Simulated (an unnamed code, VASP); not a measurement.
## Au: VASP beside the unnamed code

File POSCAR:

```
Au
1.0
    2.8893233582      0.0000000000      0.0000000000
   -1.4446616791      2.5022274279      0.0000000000
    0.0000000000      0.0000000000     33.3688164907
Au
5
Direct
    0.0000000000      0.0000000000      0.2097766938
    0.6666666667      0.3333333333      0.2820814568
    0.3333333333      0.6666666667      0.3531835739
    0.0000000000      0.0000000000      0.4243027680
    0.6666666667      0.3333333333      0.4965991306
```

INCAR.step1

```
SYSTEM = Au
PREC     = Accurate       ! precision mode
ENCUT    = 440            ! plane-wave cutoff, eV
ISMEAR   = 1              ! smearing method
SIGMA    = 0.1            ! smearing width, eV
LREAL    = .FALSE.        ! projectors in reciprocal space
LASPH    = .TRUE.         ! aspherical terms in the spheres
NELM     = 120            ! most SCF steps
LDIPOL   = .TRUE.       
IDIPOL   = 3            
DIPOL    = 0.5 0.5 0.353
NBANDS   = 36             ! bands
GGA      = PE             ! functional
ALGO     = Normal         ! electronic algorithm
EDIFF    = 1E-5           ! SCF threshold, eV
LWAVE    = .TRUE.         ! write WAVECAR
LCHARG   = .FALSE.        ! write CHGCAR
GGA_COMPAT= .FALSE.      
NELMDL   = -8
```

INCAR.step2

```
SYSTEM = Au
PREC     = Accurate       ! precision mode
ENCUT    = 440            ! plane-wave cutoff, eV
EDIFF    = 1E-6           ! SCF threshold, eV
ISMEAR   = 1              ! smearing method
SIGMA    = 0.1            ! smearing width, eV
LREAL    = .FALSE.        ! projectors in reciprocal space
LASPH    = .TRUE.         ! aspherical terms in the spheres
NELM     = 120            ! most SCF steps
ALGO     = Normal         ! electronic algorithm
ISIF     = 2              ! what is computed and relaxed
LWAVE    = .FALSE.        ! write WAVECAR
LCHARG   = .FALSE.        ! write CHGCAR
LDIPOL   = .TRUE.       
IDIPOL   = 3            
DIPOL    = 0.5 0.5 0.353
METAGGA  = R2SCAN         ! meta-GGA
LMIXTAU  = .TRUE.       
LUSE_VDW = .TRUE.       
IVDW_NL  = 2            
BPARAM   = 11.95        
CPARAM   = 0.0093       
NBANDS   = 36             ! bands
ISTART   = 1            
GGA_COMPAT= .FALSE.
```

Contents of KPOINTS:

```
Automatic mesh
0
G
  15 15 1
  0 0 0
```

Input for the unnamed code:

```yaml
crystal:
  lattice:
    - [2.8893233582, 0.0, 0.0]
    - [-1.4446616791, 2.5022274279, 0.0]
    - [0.0, 0.0, 33.3688164907]
  atoms:
    - { symbol: Au, position: [0.0, 0.0, 0.2097766938] }
    - { symbol: Au, position: [0.6666666667, 0.3333333333, 0.2820814568] }
    - { symbol: Au, position: [0.3333333333, 0.6666666667, 0.3531835739] }
    - { symbol: Au, position: [0.0, 0.0, 0.424302768] }
    - { symbol: Au, position: [0.6666666667, 0.3333333333, 0.4965991306] }
basis:
  ecutwfc: 500
kpoints:
  mp_grid: { grid: [15, 15, 1] }
hamiltonian:
  xc: r2scan
  dispersion: rvv10
  pseudopotentials: { kind: paw, paw: { folder: soft_1 } }
scf:
  occupations: { method: methfessel_paxton, width: 0.1 }
  n_extra_bands: 8
  max_iter: 160
output:
  forces: true
  eigenvalues: true
  write_density: true
  write_potential: true
  elf: true
  volumetric_format: npy
efield:
  axis: 3
  dipole_correction: true
```

Alike in both runs: task single point; functional r2SCAN; dispersion rVV10; k mesh 15 × 15 × 1; occupations methfessel-paxton of order 1, width 0.1 eV; no spin polarisation.

```csv
,VASP,unnamed code
version,VASP 6.6.1,unnamed code
potentials or method,"VASP PAW PBE potentials, release 64 (Au)","scalar-relativistic, plane waves, PAW"
plane-wave cutoff (eV),440,500
valence electrons in the cell,55,95
```

The unnamed code gave:

| Item | Value |
| --- | --- |
| gap on the k mesh at the Fermi level (eV) | none |
| rms of the force components (eV/Å) | 0.001 |

Question: Which values does VASP return?

Answer: gap on the k mesh at the Fermi level (eV): none; rms of the force components (eV/Å): 0.018.

VASP's potentials were made for PBE, not for r2SCAN. Atom by atom the forces differ by 0.019 eV/Å (rms over components). A gap of «none» marks a metal or a gap that the smearing closes. VASP's potentials hold 55 valence electrons a cell and the unnamed code's 95, so a difference there can come from the potentials and not from the codes. The unnamed code's warnings: xc potential rough in thin density.

Neither program's run includes spin-orbit coupling.

Time and hardware:

|  | VASP | unnamed code |
| --- | --- | --- |
| wall time | not given | 40 s |
| run on | 1 core | 4 threads |
| processor | virtual AMD Turin | Intel Xeon Platinum 8488C (Sapphire Rapids) |
| launch command | `mpirun -np 1 vasp_std > vasp.out` | `dft run input.yaml --threads 4 --pin off --max-ram 10240MiB --backend cpu --events-out ev --progress --plain --runs-dir out` |

Each run was timed once on a host shared with other jobs, which can slow it. A time includes anything else that the run computed. The unnamed code was a development build.
